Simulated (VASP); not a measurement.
# SnO3 (P4/mmm) in VASP: further runs

The runs below take SnO3 through single point, with PBE.

All numbers are computed with VASP 6.6.1; they aren't measurements. Logs are shortened: lines on timing, memory, paths and dates and some standing lists are left out, and cuts for length are marked.

## 1. The cell of the first run

The structure is tetragonal, space group P4/mmm (No. 123). Conventional cell: a = 3.525 Å, b = 3.525 Å, c = 4.028 Å, α = 90.00°, β = 90.00°, γ = 90.00°. Sn (site symmetry 4/mmm) has 10 O at 2.01 to 2.60 Å within 2.7 Å. O (site symmetry 4mm) has 1 O at 1.49 Å within 2.0 Å. Within 2.8 Å of O (site symmetry 4/mmm) lie 2 Sn at 2.01 Å and 8 O at 2.80 Å.

The cell was generated, and may not be a known phase.

## 2. Single point, PBE

INCAR

```
  PREC = Accurate
  ENCUT = 600
  EDIFF = 1E-6
  ISMEAR = 0
  SIGMA = 0.1
  LREAL = False
  LASPH = True
  NELM = 120
  ALGO = Normal
  ISIF = 2
  LWAVE = False
  LCHARG = False
  GGA = PE
  NBANDS = 24
  GGA_COMPAT = False
```

KPOINTS

```
Automatic mesh
0
Gamma
  6 6 4
```

POSCAR

```
SnO3
1.0
    3.5253056751      0.0000000000      0.0000000000
    0.0000000000      3.5253056751      0.0000000000
    0.0000000000      0.0000000000      4.0284550210
Sn O
1 3
Direct
    0.0000000000      0.0000000000      0.0000000000
    0.5000000000      0.5000000000      0.8151149594
    0.0000000000      0.0000000000      0.5000000000
    0.5000000000      0.5000000000      0.1848850406
```

Potentials or basis: VASP PAW PBE potentials, release 64 (Sn_d, O).

The run is started by

```
cat potpaw_PBE.64/Sn_d/POTCAR potpaw_PBE.64/O/POTCAR > POTCAR
mpirun -np 1 vasp_std > vasp.out
```

OUTCAR:

```text
PREC = Accurate
   ENCUT = 600
   EDIFF = 1E-6
   ISMEAR = 0
   LREAL = False
   LASPH = True
   NELM = 120
   ISIF = 2
   GGA = PE

 ion  position               nearest neighbor table
   1  0.000  0.000  0.000-   3 2.01   3 2.01   4 2.60   2 2.60   2 2.60   4 2.60   2 2.60   4 2.60
                             2 2.60   4 2.60
   2  0.500  0.500  0.815-   4 1.49   1 2.60   1 2.60   1 2.60   1 2.60
   3  0.000  0.000  0.500-   1 2.01   1 2.01
   4  0.500  0.500  0.185-   2 1.49   1 2.60   1 2.60   1 2.60   1 2.60

  LATTYP: Found a simple tetragonal cell.
 ALAT       =     3.5253056751
 C/A-ratio  =     1.1427250265

  Lattice vectors:

 A1 = (   3.5253056751,   0.0000000000,   0.0000000000)
 A2 = (   0.0000000000,   3.5253056751,   0.0000000000)
 A3 = (   0.0000000000,   0.0000000000,   4.0284550210)

Analysis of symmetry for initial positions (statically):
=====================================================================
 Subroutine PRICEL returns:
 Original cell was already a primitive cell.

 Routine SETGRP: Setting up the symmetry group for a
 simple tetragonal supercell.

 Subroutine GETGRP returns: Found 16 space group operations
 (whereof 16 operations were pure point group operations)
 out of a pool of 16 trial point group operations.

The static configuration has the point symmetry D_4h.

Analysis of symmetry for dynamics (positions and initial velocities):
=====================================================================
 Subroutine PRICEL returns:
 Original cell was already a primitive cell.

 Routine SETGRP: Setting up the symmetry group for a
 simple tetragonal supercell.

 Subroutine GETGRP returns: Found 16 space group operations
 (whereof 16 operations were pure point group operations)
 out of a pool of 16 trial point group operations.

The dynamic configuration has the point symmetry D_4h.

 Subroutine INISYM returns: Found 16 space group operations
 (whereof 16 operations are pure point group operations),
 and found     1 'primitive' translations

----------------------------------------------------------------------------------------

                                     Primitive cell

  volume of cell :      50.0648

  direct lattice vectors                    reciprocal lattice vectors
     3.525305675  0.000000000  0.000000000     0.283663345  0.000000000  0.000000000
     0.000000000  3.525305675  0.000000000     0.000000000  0.283663345  0.000000000
     0.000000000  0.000000000  4.028455021     0.000000000  0.000000000  0.248234123

  length of vectors
     3.525305675  3.525305675  4.028455021     0.283663345  0.283663345  0.248234123

[... 87 lines left out ...]
   NSW    =      0    number of steps for IOM
   IBRION =     -1    ionic relax: 0-MD 1-quasi-New 2-CG
   NFREE  =      0    steps in history (QN), initial steepest desc. (CG)
   ISIF   =      2    stress and relaxation
   ISYM   =      2    0-nonsym 1-usesym 2-fastsym
   POTIM  = 0.5000    time-step for ionic-motion
   TEBEG  =    0.0;   TEEND  =   0.0 temperature during run
   PSTRESS=    0.0 pullay stress
   NELECT =      32.0000    total number of electrons
   NUPDOWN=      -1.0000    fix difference up-down
   EMIN   =  10.00;   EMAX   =-10.00  energy-range for DOS
   EFERMI =   0.00;   METHOD = LEGACY
   ISMEAR =     0;   SIGMA  =   0.10  broadening in eV -4-tet -1-fermi 0-gaus
   EFERMI_NEDOS =   21; number of points for ismear=-14 and -15
   IALGO  =     38    algorithm
   IMIX   =      4    mixing-type and parameters
     AMIX     =   0.40;   BMIX     =  1.00
     AMIX_MAG =   1.60;   BMIX_MAG =  1.00
  volume/ion in A,a.u.               =      12.52        84.46
  Fermi-wavevector in a.u.,A,eV,Ry     =   1.410200  2.664892 27.057428  1.988665
  Thomas-Fermi vector in A             =   2.532178
   LORBIT       =      0    0 simple, 1 ext, 2 COOP (PROOUT), +10 PAW based schemes
   GGA     = PE    functional components
   LHFCALC =     F    Hartree Fock is set to
   AEXX    =    0.0000 exact exchange contribution
   IVDW    =     0    specifies the selected vdW correction
   LEPSILON=     F    determine dielectric tensor
   LRPA    =     F    only Hartree local field effects (RPA)
 non-spin polarized calculation
 Gauss-broadening in eV      SIGMA  =   0.10
  energy-cutoff  :      600.00
  volume of cell :       50.06
 maximum number of plane-waves:      1686
   NGX = 15   NGY = 15   NGZ = 17

 number of electron      32.0000020 magnetization

 Free energy of the ion-electron system (eV)
  ---------------------------------------------------
  ext. energy  EPLUGINS =         0.00000000
  ---------------------------------------------------
  free energy    TOTEN  =       -18.87046827 eV

  energy without entropy =      -18.85537163  energy(sigma->0) =      -18.86291995

 E-fermi :   4.7111     XC(G=0): -10.7317

 val. band max:        4.6885043009   @ k =   0.0000   0.0000   0.2500
 cond. band min:       4.7413876234   @ k =   0.3333   0.1667   0.5000
 fundamental gap:      0.0528833224
 Fermi energy:         4.7110964855

 k-point     1 :       0.0000    0.0000    0.0000
  band No.  band energies     occupation
      1     -17.4099      2.00000
      2     -16.9841      2.00000
      3     -16.8698      2.00000
      4     -16.8685      2.00000
      5     -16.6327      2.00000
      6     -16.6327      2.00000
[... 637 lines left out ...]
     23      18.6321      0.00000
     24      18.9475      0.00000

 [... further k-points ...]

------------------------ aborting loop because EDIFF is reached ----------------------------------------

  FORCE on cell =-STRESS in cart. coord.  units (eV):
  Direction    XX          YY          ZZ          XY          YZ          ZX
  --------------------------------------------------------------------------------------
  -------------------------------------------------------------------------------------
  Total       -0.0464038     -0.0464038      0.5182592      0.0000000      0.0000000      0.0000000
  in kB       -1.4850178     -1.4850178     16.5853838      0.0000000      0.0000000      0.0000000
  external PRESSURE =       4.5384494 kB  Pullay stress =       0.0000000 kB

 VOLUME and BASIS-vectors are now :
 -----------------------------------------------------------------------------
  energy-cutoff  :      600.00
  volume of cell :       50.06
      direct lattice vectors                 reciprocal lattice vectors
     3.525305675  0.000000000  0.000000000     0.283663345  0.000000000  0.000000000
     0.000000000  3.525305675  0.000000000     0.000000000  0.283663345  0.000000000
     0.000000000  0.000000000  4.028455021     0.000000000  0.000000000  0.248234123

 POSITION                                       TOTAL-FORCE (eV/Angst)
 -----------------------------------------------------------------------------------
      0.00000      0.00000      0.00000         0.000000      0.000000      0.000000
      1.76265      1.76265      3.28365         0.000000      0.000000     -0.232591
      0.00000      0.00000      2.01423         0.000000      0.000000      0.000000
      1.76265      1.76265      0.74480         0.000000     -0.000000      0.232591
 -----------------------------------------------------------------------------------
    total drift:                               -0.000000      0.000000     -0.000000

  FREE ENERGIE OF THE ION-ELECTRON SYSTEM (eV)
  ---------------------------------------------------
  free  energy   TOTEN  =       -18.8704682705 eV

  energy  without entropy=      -18.8553716332  energy(sigma->0) =      -18.86291995
```

OSZICAR:

```text
N       E                     dE             d eps       ncg     rms          rms(c)
DAV:   1     0.330589290091E+03    0.33059E+03   -0.17182E+04  1520   0.203E+03
DAV:   2     0.160404569613E+02   -0.31455E+03   -0.28873E+03  1584   0.544E+02
DAV:   3    -0.213689791269E+02   -0.37409E+02   -0.36000E+02  1736   0.148E+02
DAV:   4    -0.225547672910E+02   -0.11858E+01   -0.11836E+01  1640   0.285E+01
DAV:   5    -0.225839938189E+02   -0.29227E-01   -0.29225E-01  2032   0.455E+00    0.121E+01
DAV:   6    -0.191436388785E+02    0.34404E+01   -0.77175E+00  2096   0.455E+01    0.536E+00
DAV:   7    -0.189694521454E+02    0.17419E+00   -0.15006E+00  1792   0.101E+01    0.257E+00
DAV:   8    -0.188947521081E+02    0.74700E-01   -0.27256E-01  1736   0.480E+00    0.163E+00
DAV:   9    -0.188709093627E+02    0.23843E-01   -0.68197E-02  1616   0.227E+00    0.295E-01
DAV:  10    -0.188702593775E+02    0.64999E-03   -0.82554E-03  1728   0.838E-01    0.986E-02
DAV:  11    -0.188704203147E+02   -0.16094E-03   -0.11135E-03  1608   0.245E-01    0.426E-02
DAV:  12    -0.188704642404E+02   -0.43926E-04   -0.92738E-05  1648   0.736E-02    0.173E-02
DAV:  13    -0.188704679241E+02   -0.36837E-05   -0.83786E-06  1872   0.292E-02    0.267E-03
DAV:  14    -0.188704682705E+02   -0.34635E-06   -0.82861E-07  1048   0.941E-03
   1 F= -.18870468E+02 E0= -.18862920E+02  d E =-.150966E-01
```

stdout:

```text
POSCAR found type information on POSCAR SnO
 POSCAR found :  2 types and       4 ions
 scaLAPACK will be used
 LDA part: xc-table for (Slater+PW92), standard interpolation
 POSCAR, INCAR and KPOINTS ok, starting setup
 FFT: planning ... GRIDC
 FFT: planning ... GRID_SOFT
 FFT: planning ... GRID
 WAVECAR not read
 entering main loop
```

Wall time 26 s (1 thread of Intel Xeon 8481C, shared host); peak memory 0.19 GiB.

What came out:

| Item | Value |
| --- | --- |
| Free energy | -18.8705 eV |
| Pressure | 0.5 GPa |
| Largest force | 0.233 eV/Å |
| Band gap on the k mesh | zero (bands 16 and 17 overlap by 0.98 eV) |

Forces on the atoms (eV/Å):
```
Sn   0.000  0.000  0.000
O    0.000  0.000 -0.233
O    0.000  0.000  0.000
O    0.000  0.000  0.233
```

Stress tensor (GPa, compression positive):
```
-0.15  0.00  0.00
 0.00 -0.15  0.00
 0.00  0.00  1.66
```

Levels at points of the mesh, in eV from the Fermi level:
```tsv
k point	band 13	band 14	band 15	band 16	band 17	band 18	band 19	band 20
(0.00, 0.00, 0.00)	-3.78	-1.25	-1.25	-0.22	-0.22	5.65	7.36	8.49
(0.50, 0.00, 0.00)	-2.30	-1.75	-0.39	-0.22	0.48	2.75	5.66	6.75
(0.50, 0.50, 0.00)	-2.14	-1.41	-1.41	-0.69	-0.69	5.62	5.62	5.68
(0.00, 0.00, 0.50)	-1.87	-1.87	0.17	0.17	1.48	3.49	6.60	7.55
(0.50, 0.00, 0.50)	-1.88	-1.39	-1.23	-0.59	1.38	3.51	3.86	5.52
(0.50, 0.50, 0.50)	-2.93	-2.93	0.29	0.29	2.90	3.69	5.09	5.09
```

Caveat: the k points lie up to 0.39 Å⁻¹ apart, too coarse for converged energies and pressures of a metal; spin-orbit coupling is left out, which moves the levels of the heavy elements.

## 3. Single point, PBE

INCAR

```
SYSTEM = SnO3
ALGO = Normal
EDIFF = 1E-6
ENCUT = 600
GGA = PE
GGA_COMPAT = .False.
ISIF = 2
ISMEAR = 0
LASPH = .True.
LCHARG = .False.
LREAL = .False.
LWAVE = .False.
NBANDS = 24
NELM = 120
PREC = Accurate
SIGMA = 0.1
```

KPOINTS

```
k-points
0
Gamma
  4 4 4
  0 0 0
```

POSCAR

```
SnO3
1.0
    3.5285815158      0.0000000000      0.0000000000
    0.0000000000      3.5285815158      0.0000000000
    0.0000000000      0.0000000000      4.0247704109
Sn O
1 3
Direct
    0.0000000000      0.0000000000      0.0000000000
    0.5000000000      0.5000000000      0.8149426854
    0.0000000000      0.0000000000      0.5000000000
    0.5000000000      0.5000000000      0.1850573146
```

Potentials or basis: VASP PAW PBE potentials, release 64 (Sn_d, O).

The run is started by

```
cat potpaw_PBE.64/Sn_d/POTCAR potpaw_PBE.64/O/POTCAR > POTCAR
mpirun -np 1 vasp_std > vasp.out
```

It took 27 s on 1 thread of Intel Xeon (Emerald Rapids), shared host; peak memory 0.17 GiB.

The run converged. Its results:

```
Free energy            : -18.8804 eV
Pressure               : 0.5 GPa
Largest force          : 0.199 eV/Å
Band gap on the k mesh : zero (bands 16 and 17 overlap by 0.98 eV)
```

Forces on the atoms (eV/Å):
```
Sn   0.000  0.000  0.000
O    0.000  0.000 -0.199
O    0.000  0.000  0.000
O    0.000  0.000  0.199
```

Stress tensor (GPa, compression positive):
```
-0.03  0.00  0.00
 0.00 -0.03  0.00
 0.00  0.00  1.44
```

Levels at points of the mesh, in eV from the Fermi level:
| k point | band 12 | band 13 | band 14 | band 15 | band 16 | band 17 | band 18 | band 19 | band 20 | band 21 |
| --- | --- | --- | --- | --- | --- | --- | --- | --- | --- | --- |
| (0.00, 0.00, 0.00) | -5.11 | -3.74 | -1.21 | -1.21 | -0.19 | -0.19 | 5.69 | 7.39 | 8.50 | 8.50 |
| (0.50, 0.00, 0.00) | -4.30 | -2.26 | -1.71 | -0.36 | -0.18 | 0.51 | 2.79 | 5.70 | 6.78 | 11.65 |
| (0.50, 0.50, 0.00) | -5.10 | -2.10 | -1.36 | -1.36 | -0.65 | -0.65 | 5.64 | 5.64 | 5.71 | 12.40 |
| (0.00, 0.00, 0.50) | -4.19 | -1.83 | -1.83 | 0.20 | 0.20 | 1.53 | 3.52 | 6.65 | 7.56 | 7.56 |
| (0.50, 0.00, 0.50) | -3.04 | -1.84 | -1.35 | -1.19 | -0.56 | 1.41 | 3.55 | 3.89 | 5.54 | 8.97 |
| (0.50, 0.50, 0.50) | -4.19 | -2.89 | -2.89 | 0.32 | 0.32 | 2.95 | 3.72 | 5.10 | 5.10 | 8.82 |

Caveat: the k points lie up to 0.45 Å⁻¹ apart, too coarse for converged energies and pressures of a metal; spin-orbit coupling is left out, which moves the levels of the heavy elements.

The gap in the log of VASP goes by the Fermi energy; the results here count the filled bands.